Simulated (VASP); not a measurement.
# CdSe (F-43m) in VASP: single point with PBE

Aim: the single point of CdSe with PBE.

All numbers are computed with VASP 6.6.1; they aren't measurements. Logs are shortened: lines on timing, memory, paths and dates and some standing lists are left out, and cuts for length are marked.

## Step 1: The cell of the first run

The structure is cubic, space group F-43m (No. 216). Conventional cell: a = 6.196 Å, b = 6.196 Å, c = 6.196 Å, α = 90.00°, β = 90.00°, γ = 90.00°. Cd (site symmetry -43m) has 4 Se at 2.68 Å within 3.5 Å. Within 3.5 Å of Se (site symmetry -43m) lie 4 Cd at 2.68 Å.

## Step 2: Single point, PBE

File INCAR:

```
PREC = Accurate
ENCUT = 500
EDIFF = 1E-6
ISMEAR = 0
SIGMA = 0.02
LREAL = F
LASPH = T
NELM = 120
ALGO = Normal
ISIF = 2
LWAVE = F
LCHARG = T
GGA = PE
LELF = T
LVHAR = T
NBANDS = 16
GGA_COMPAT = F
```

File KPOINTS:

```
regular mesh
0
Gamma
  10 10 10
```

File POSCAR:

```
CdSe
1.0
    0.0000000000      3.0982011313      3.0982011313
    3.0982011313      0.0000000000      3.0982011313
    3.0982011313      3.0982011313      0.0000000000
Cd Se
1 1
Direct
    0.0000000000      0.0000000000      0.0000000000
    0.2500000000      0.2500000000      0.2500000000
```

Potentials or basis: VASP PAW PBE potentials, release 64 (Cd, Se).

Command:

```sh
$ cat potpaw_PBE.64/Cd/POTCAR potpaw_PBE.64/Se/POTCAR > POTCAR
$ mpirun -np 1 vasp_std > vasp.out
```

OUTCAR:

```text
PREC = Accurate
   ENCUT = 500
   EDIFF = 1E-6
   ISMEAR = 0
   LREAL = F
   LASPH = T
   NELM = 120
   ISIF = 2
   GGA = PE

 ion  position               nearest neighbor table
   1  0.000  0.000  0.000-   2 2.68   2 2.68   2 2.68   2 2.68
   2  0.250  0.250  0.250-   1 2.68   1 2.68   1 2.68   1 2.68

  LATTYP: Found a face centered cubic cell.
 ALAT       =     6.1964022626

  Lattice vectors:

 A1 = (   0.0000000000,   3.0982011313,   3.0982011313)
 A2 = (   3.0982011313,   0.0000000000,   3.0982011313)
 A3 = (   3.0982011313,   3.0982011313,   0.0000000000)

Analysis of symmetry for initial positions (statically):
=====================================================================
 Subroutine PRICEL returns:
 Original cell was already a primitive cell.

 Routine SETGRP: Setting up the symmetry group for a
 face centered cubic supercell.

 Subroutine GETGRP returns: Found 24 space group operations
 (whereof 24 operations were pure point group operations)
 out of a pool of 48 trial point group operations.

The static configuration has the point symmetry T_d .

Analysis of symmetry for dynamics (positions and initial velocities):
=====================================================================
 Subroutine PRICEL returns:
 Original cell was already a primitive cell.

 Routine SETGRP: Setting up the symmetry group for a
 face centered cubic supercell.

 Subroutine GETGRP returns: Found 24 space group operations
 (whereof 24 operations were pure point group operations)
 out of a pool of 48 trial point group operations.

The dynamic configuration has the point symmetry T_d .

 Subroutine INISYM returns: Found 24 space group operations
 (whereof 24 operations are pure point group operations),
 and found     1 'primitive' translations

----------------------------------------------------------------------------------------

                                     Primitive cell

  volume of cell :      59.4783

  direct lattice vectors                    reciprocal lattice vectors
     0.000000000  3.098201131  3.098201131    -0.161383971  0.161383971  0.161383971
     3.098201131  0.000000000  3.098201131     0.161383971 -0.161383971  0.161383971
     3.098201131  3.098201131  0.000000000     0.161383971  0.161383971 -0.161383971

  length of vectors
     4.381518059  4.381518059  4.381518059     0.279525236  0.279525236  0.279525236

  position of ions in fractional coordinates (direct lattice)
     0.000000000  0.000000000  0.000000000
     0.250000000  0.250000000  0.250000000

  ion indices of the primitive-cell ions
   primitive index   ion index
                 1           1
                 2           2

----------------------------------------------------------------------------------------

 KPOINTS: regular mesh

Automatic generation of k-mesh.
 Grid dimensions read from file:
 generate k-points for:   10   10   10

 Generating k-lattice:

  Cartesian coordinates                     Fractional coordinates (reciprocal lattice)
    -0.016138397  0.016138397  0.016138397     0.100000000  0.000000000  0.000000000
     0.016138397 -0.016138397  0.016138397     0.000000000  0.100000000  0.000000000
     0.016138397  0.016138397 -0.016138397     0.000000000  0.000000000  0.100000000

  Length of vectors
     0.027952524  0.027952524  0.027952524

  Shift w.r.t. Gamma in fractional coordinates (k-lattice)
     0.000000000  0.000000000  0.000000000

 Subroutine IBZKPT returns following result:
 ===========================================

 Found     47 irreducible k-points:

 Following reciprocal coordinates:
            Coordinates               Weight
  0.000000  0.000000  0.000000      1.000000
  0.100000  0.000000  0.000000      8.000000
  0.200000  0.000000  0.000000      8.000000
  0.300000  0.000000  0.000000      8.000000
  0.400000  0.000000  0.000000      8.000000
  0.500000  0.000000  0.000000      4.000000
[... 16 lines left out ...]
  0.300000  0.300000  0.000000      6.000000
  0.400000  0.300000  0.000000     24.000000
 [... further k-points ...]
   k-points           NKPTS =     47   k-points in BZ     NKDIM =     47   number of bands    NBANDS=     16
   number of dos      NEDOS =    301   number of ions     NIONS =      2
   total plane-waves  NPLWV =  32768
   dimension x,y,z NGX =    32 NGY =   32 NGZ =   32
   dimension x,y,z NGXF=    64 NGYF=   64 NGZF=   64
   ions per type =               1   1
   NGX,Y,Z   is equivalent  to a cutoff of  12.14, 12.14, 12.14 a.u.
   NGXF,Y,Z  is equivalent  to a cutoff of  24.28, 24.28, 24.28 a.u.
 SYSTEM =  unknown system
   PREC   = accura    normal or accurate (medium, high low for compatibility)
   ISTART =      0    job   : 0-new  1-cont  2-samecut
   ICHARG =      2    charge: 1-file 2-atom 10-const
   ISPIN  =      1    spin polarized calculation?
   LNONCOLLINEAR =      F non collinear calculations
   LSORBIT =      F    spin-orbit coupling
   LASPH  =      T    aspherical Exc in radial PAW
   ENCUT  =  500.0 eV  36.75 Ry    6.06 a.u.   7.99  7.99  7.99*2*pi/ulx,y,z
   NELM   =    120;   NELMIN=  2; NELMDL= -5     # of ELM steps
   EDIFF  = 0.1E-05   stopping-criterion for ELM
   LREAL  =      F    real-space projection
   EDIFFG = 0.1E-04   stopping-criterion for IOM
   NSW    =      0    number of steps for IOM
   IBRION =     -1    ionic relax: 0-MD 1-quasi-New 2-CG
   NFREE  =      0    steps in history (QN), initial steepest desc. (CG)
   ISIF   =      2    stress and relaxation
   ISYM   =      2    0-nonsym 1-usesym 2-fastsym
   POTIM  = 0.5000    time-step for ionic-motion
   TEBEG  =    0.0;   TEEND  =   0.0 temperature during run
   PSTRESS=    0.0 pullay stress
   NELECT =      18.0000    total number of electrons
   NUPDOWN=      -1.0000    fix difference up-down
   EMIN   =  10.00;   EMAX   =-10.00  energy-range for DOS
   EFERMI =   0.00;   METHOD = LEGACY
   ISMEAR =     0;   SIGMA  =   0.02  broadening in eV -4-tet -1-fermi 0-gaus
   EFERMI_NEDOS =   21; number of points for ismear=-14 and -15
   IALGO  =     38    algorithm
   IMIX   =      4    mixing-type and parameters
     AMIX     =   0.40;   BMIX     =  1.00
     AMIX_MAG =   1.60;   BMIX_MAG =  1.00
  volume/ion in A,a.u.               =      29.74       200.69
  Fermi-wavevector in a.u.,A,eV,Ry     =   1.099122  2.077040 16.436791  1.208070
  Thomas-Fermi vector in A             =   2.235512
   LORBIT       =      0    0 simple, 1 ext, 2 COOP (PROOUT), +10 PAW based schemes
   GGA     = PE    functional components
   LHFCALC =     F    Hartree Fock is set to
   AEXX    =    0.0000 exact exchange contribution
   IVDW    =     0    specifies the selected vdW correction
   LEPSILON=     F    determine dielectric tensor
   LRPA    =     F    only Hartree local field effects (RPA)
 non-spin polarized calculation
 Gauss-broadening in eV      SIGMA  =   0.02
  energy-cutoff  :      500.00
  volume of cell :       59.48
 maximum number of plane-waves:      1524
   NGX = 15   NGY = 15   NGZ = 15

 number of electron      18.0000007 magnetization

 Free energy of the ion-electron system (eV)
  ---------------------------------------------------
  ext. energy  EPLUGINS =         0.00000000
  ---------------------------------------------------
  free energy    TOTEN  =        -5.49989538 eV

  energy without entropy =       -5.49989538  energy(sigma->0) =       -5.49989538

 E-fermi :   0.6266     XC(G=0):  -8.6349

 val. band max:        0.5139966297   @ k =   0.0000   0.0000   0.0000
 cond. band min:       1.0072648146   @ k =   0.0000   0.0000   0.0000
 fundamental gap:      0.4932681848
 Fermi energy:         0.6266203829

 k-point     1 :       0.0000    0.0000    0.0000
  band No.  band energies     occupation
      1     -11.7826      2.00000
      2      -7.2477      2.00000
      3      -7.2477      2.00000
      4      -7.2477      2.00000
      5      -6.9302      2.00000
      6      -6.9302      2.00000
[... 8 lines left out ...]
     15      11.4855      0.00000
     16      11.4855      0.00000

 k-point     2 :       0.1000    0.0000    0.0000
  band No.  band energies     occupation
      1     -11.7520      2.00000
      2      -7.2381      2.00000
      3      -7.2381      2.00000
      4      -7.2194      2.00000
      5      -6.9307      2.00000
      6      -6.9307      2.00000
[... 8 lines left out ...]
     15      10.9153      0.00000
     16      10.9153      0.00000

 k-point     3 :       0.2000    0.0000    0.0000
  band No.  band energies     occupation
      1     -11.6714      2.00000
      2      -7.2143      2.00000
      3      -7.2143      2.00000
      4      -7.1278      2.00000
      5      -6.9302      2.00000
      6      -6.9302      2.00000
[... 8 lines left out ...]
     15      10.4928      0.00000
     16      10.7862      0.00000

 k-point     4 :       0.3000    0.0000    0.0000
  band No.  band energies     occupation
      1     -11.5707      2.00000
      2      -7.1889      2.00000
      3      -7.1889      2.00000
      4      -6.9671      2.00000
      5      -6.9246      2.00000
      6      -6.9246      2.00000
[... 8 lines left out ...]
     15      10.7311      0.00000
     16      10.7311      0.00000
[... 324 lines left out ...]
 k-point    22 :      -0.2000    0.2000    0.0000
  band No.  band energies     occupation
      1     -11.5367      2.00000
      2      -7.1744      2.00000
      3      -7.1614      2.00000
      4      -6.9710      2.00000
      5      -6.9419      2.00000
      6      -6.8743      2.00000
[... 8 lines left out ...]
     15      11.5830      0.00000
     16      12.6761      0.00000

 k-point    23 :       0.3000    0.3000    0.0000
  band No.  band energies     occupation
      1     -11.5022      2.00000
      2      -7.1097      2.00000
      3      -7.1097      2.00000
      4      -7.0694      2.00000
      5      -6.8977      2.00000
      6      -6.8857      2.00000
[... 8 lines left out ...]
     15      12.2115      0.00000
     16      14.0693      0.00000

 k-point    24 :       0.4000    0.3000    0.0000
  band No.  band energies     occupation
      1     -11.4383      2.00000
      2      -7.1017      2.00000
      3      -7.0823      2.00000
      4      -7.0364      2.00000
      5      -6.8926      2.00000
      6      -6.7782      2.00000
[... 8 lines left out ...]
     15      12.5890      0.00000
     16      13.8697      0.00000

 [... further k-points ...]

------------------------ aborting loop because EDIFF is reached ----------------------------------------

  FORCE on cell =-STRESS in cart. coord.  units (eV):
  Direction    XX          YY          ZZ          XY          YZ          ZX
  --------------------------------------------------------------------------------------
  -------------------------------------------------------------------------------------
  Total        0.0870769      0.0870769      0.0870769      0.0000000      0.0000000     -0.0000000
  in kB        2.3456035      2.3456035      2.3456035      0.0000000      0.0000000     -0.0000000
  external PRESSURE =       2.3456035 kB  Pullay stress =       0.0000000 kB

 VOLUME and BASIS-vectors are now :
 -----------------------------------------------------------------------------
  energy-cutoff  :      500.00
  volume of cell :       59.48
      direct lattice vectors                 reciprocal lattice vectors
     0.000000000  3.098201131  3.098201131    -0.161383971  0.161383971  0.161383971
     3.098201131  0.000000000  3.098201131     0.161383971 -0.161383971  0.161383971
     3.098201131  3.098201131  0.000000000     0.161383971  0.161383971 -0.161383971

 POSITION                                       TOTAL-FORCE (eV/Angst)
 -----------------------------------------------------------------------------------
      0.00000      0.00000      0.00000        -0.000000     -0.000000     -0.000000
      1.54910      1.54910      1.54910         0.000000      0.000000      0.000000
 -----------------------------------------------------------------------------------
    total drift:                                0.000000      0.000000      0.000000

  FREE ENERGIE OF THE ION-ELECTRON SYSTEM (eV)
  ---------------------------------------------------
  free  energy   TOTEN  =        -5.4998953840 eV

  energy  without entropy=       -5.4998953840  energy(sigma->0) =       -5.49989538
```

It took 34 s on 1 thread of Intel Xeon 8481C, shared host; peak memory 0.2 GiB.

What came out:

- Free energy: -5.4999 eV
- Pressure: 0.2 GPa
- Band gap on the k mesh: 0.49 eV

Caveat: semilocal functionals underestimate gaps, and a narrow one can read as zero.
